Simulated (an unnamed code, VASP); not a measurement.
## One calculation of In3Sb, two programs

```
In Sb
1.0
     5.56336    0.00000    0.00000
    -2.78168    4.81801    0.00000
     0.00000    0.00000    5.74012
In Sb
3 1
Direct
  0.33333 0.66667 0.00000
  0.66667 0.33333 0.00000
  0.00000 0.00000 0.00000
  0.00000 0.00000 0.50000
```

Alike in both runs: functional PBE; k mesh 6 × 6 × 4; occupations gaussian, width 0.1 eV; no spin polarisation.

The unnamed code relaxed the structure, and its values are those at the end. VASP's run is a single point on that final structure, the one shown.

|  | VASP | unnamed code |
| --- | --- | --- |
| version | VASP 6.6.1 | unnamed code |
| potentials or method | VASP PAW PBE potentials, release 64 (In_d, Sb), cutoff 520 eV | scalar-relativistic, plane waves, PAW |
| valence electrons in the cell | 44 | 54 |

The unnamed code gave:

| Quantity | Value |
| --- | --- |
| gap on the k mesh at the Fermi level (eV) | none |
| pressure (GPa) | 0.1 |

Which values does VASP return?

gap on the k mesh at the Fermi level (eV): none; pressure (GPa): 0.0.

A gap of «none» marks a metal or a gap that the smearing closes. The functional is the same, so the differences come from potentials, cutoffs and numerics. VASP's potentials hold 44 valence electrons a cell and the unnamed code's 54, so a difference there can come from the potentials and not from the codes.

Spin-orbit coupling is off throughout.

Run times:

|  | unnamed code | VASP |
| --- | --- | --- |
| wall time | 63 s | not given |
| run on | 1 thread | 1 core |
| processor | Arm Neoverse V1 | Intel Xeon 6975P-C (Granite Rapids) |
| launch command | `dft run input.yaml --threads 1 --pin off --max-ram 2560MiB --backend cpu --events-out ev --progress --plain --runs-dir out` | `mpirun -np 1 vasp_std > vasp.out` |

Each run was timed once on a host shared with other jobs, which can slow it. The unnamed code's time covers its whole relaxation, of 11 steps. The unnamed code was a development build.
